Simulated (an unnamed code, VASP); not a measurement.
One calculation of Ta, two programs

File INCAR:

```
SYSTEM = Ta
PREC = Accurate
ENCUT = 500
EDIFF = 1E-7
ISMEAR = 0
SIGMA = 0.1
LREAL = .FALSE.
LASPH = .TRUE.
NELM = 120
ALGO = Normal
ISIF = 3
LWAVE = .FALSE.
LCHARG = .FALSE.
IBRION = 2
NSW = 100
EDIFFG = -0.002
GGA_COMPAT = .FALSE.
NELMIN = 4
```

The input KPOINTS:

```
Automatic mesh
0
G
  16 16 16
  0 0 0
```

Contents of POSCAR:

```
Ta
1.0
   -1.6234893962      1.6234893962      1.6234893962
    1.6234893962     -1.6234893962      1.6234893962
    1.6234893962      1.6234893962     -1.6234893962
Ta
1
Direct
    0.0000000000      0.0000000000      0.0000000000
```

Input for the unnamed code:

```yaml
crystal:
  lattice:
    - [-1.623489396, 1.623489396, 1.623489396]
    - [1.623489396, -1.623489396, 1.623489396]
    - [1.623489396, 1.623489396, -1.623489396]
  atoms:
    - { symbol: Ta, position: [0.0, 0.0, 0.0] }
basis:
  ecutwfc: 420
kpoints:
  mp_grid: { grid: [16, 16, 16] }
hamiltonian:
  xc: lda
  pseudopotentials: { kind: paw, paw: { folder: soft_1 } }
scf:
  occupations: { method: gaussian, width: 0.1 }
output:
  forces: true
  stress: true
  eigenvalues: true
  write_density: true
  write_potential: true
  elf: true
  volumetric_format: npy
relax:
  adjacent_minimum: "off"
  f_tol: 0.002
  max_steps: 80
  cell: { stress_tol: 0.02 }
```

Alike in both runs: task relaxation of cell and atoms; functional LDA; k mesh 16 × 16 × 16; occupations gaussian, width 0.1 eV; no spin polarisation.

|  | VASP | unnamed code |
| --- | --- | --- |
| version | VASP 6.6.1 | unnamed code |
| potentials or method | VASP PAW LDA potentials, release 64 (Ta_pv) | scalar-relativistic, plane waves, PAW |
| plane-wave cutoff (eV) | 500 | 420 |
| valence electrons in the cell | 11 | 13 |

```csv
,VASP,unnamed code,unnamed code less VASP
"gap on the k mesh at the Fermi level, each at its own relaxed structure (eV)",none,none,-
relaxed volume (Å³/atom),17.27,17.21,-0.067
relaxed length of the cell vector where the two differ most in proportion (Å),2.821,2.817,-0.0037
```

The unnamed code warns that its potentials were made for another functional, while VASP's fit it. LDA's correlation is that of Perdew and Zunger in VASP and of Perdew and Wang (1992) in the unnamed code. A gap of «none» marks a metal or a gap that the smearing closes. VASP's potentials hold 11 valence electrons a cell and the unnamed code's 13, so a difference there can come from the potentials and not from the codes.

Neither program's run includes spin-orbit coupling.

Time and hardware:

|  | unnamed code | VASP |
| --- | --- | --- |
| wall time | 2 s | not given |
| run on | 4 threads | 1 core |
| processor | Arm Neoverse V2 | Intel Xeon Platinum 8375C (Ice Lake) |
| launch command | `dft run input.yaml --threads 4 --pin off --max-ram 10240MiB --backend cpu --events-out ev --progress --plain --runs-dir out` | `mpirun -np 1 vasp_std > vasp.out` |

Each time is that of a single run on a shared host, so it is rough. The unnamed code's time covers its whole relaxation, of 5 steps. The unnamed code was a development build. These times show the scale of the cost.
